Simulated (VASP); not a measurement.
Here is a VASP 6.6.1 calculation.

Contents of INCAR:

```
SYSTEM = AlAs
PREC     = Accurate       ! precision mode
ENCUT    = 400            ! plane-wave cutoff, eV
EDIFF    = 1E-6           ! SCF threshold, eV
ISMEAR   = 0              ! smearing method
SIGMA    = 0.05           ! smearing width, eV
LREAL    = .FALSE.        ! projectors in reciprocal space
LASPH    = .TRUE.         ! aspherical terms in the spheres
NELM     = 120            ! most SCF steps
ALGO     = Normal         ! electronic algorithm
ISIF     = 2              ! what is computed and relaxed
LWAVE    = .FALSE.        ! write WAVECAR
LCHARG   = .TRUE.         ! write CHGCAR
LDIPOL   = .TRUE.       
IDIPOL   = 3            
DIPOL    = 0.5 0.5 0.341
GGA      = PE             ! functional
IVDW     = 12             ! dispersion correction
LELF     = .TRUE.         ! ELF
LVHAR    = .TRUE.       
LVACPOTAV= .TRUE.       
NBANDS   = 16             ! bands
GGA_COMPAT= .FALSE.      
NELMDL   = -8
```

Contents of KPOINTS:

```
Automatic mesh
0
G
  9 9 1
  0 0 0
```

Contents of POSCAR:

```
AlAs
1.0
    4.0381638297      0.0000000000      0.0000000000
   -2.0190819148      3.4971524611      0.0000000000
    0.0000000000      0.0000000000     18.4172773816
Al As
2 2
Direct
    0.3333333334      0.6666666667      0.2872541920
    0.8333333334      0.6666666667      0.3954428228
    0.6666666667      0.3333333333      0.2443357890
    0.5000000000      1.0000000000      0.4383533444
```

Potentials or basis: VASP PAW PBE potentials, release 64 (Al, As).

Command:

```console
$ cat potpaw_PBE.64/Al/POTCAR potpaw_PBE.64/As/POTCAR > POTCAR
$ mpirun -np 1 vasp_std > vasp.out
```

Problem. Estimate the dispersion energy per atom.

Solution. -0.221 eV.

Problem. What does it give for the largest force?

Solution. 0.760 eV/Å.

Problem. Estimate the band gap on the k mesh.

Solution. 0.81 eV (least direct gap 1.49 eV).

Forces on the atoms (eV/Å):
```
Al   0.000  0.502  0.017
Al   0.000 -0.502 -0.017
As   0.000  0.760 -0.020
As   0.000 -0.760  0.020
```

Caveat: the cell differs from its parent crystal (layers slid over each other, then relaxed in part).

The PBE+D3(BJ) single point behind this (4 atoms in its input) took 2 min on one MPI rank of Intel Xeon 8481C. The host was shared with other jobs, which can slow a run.
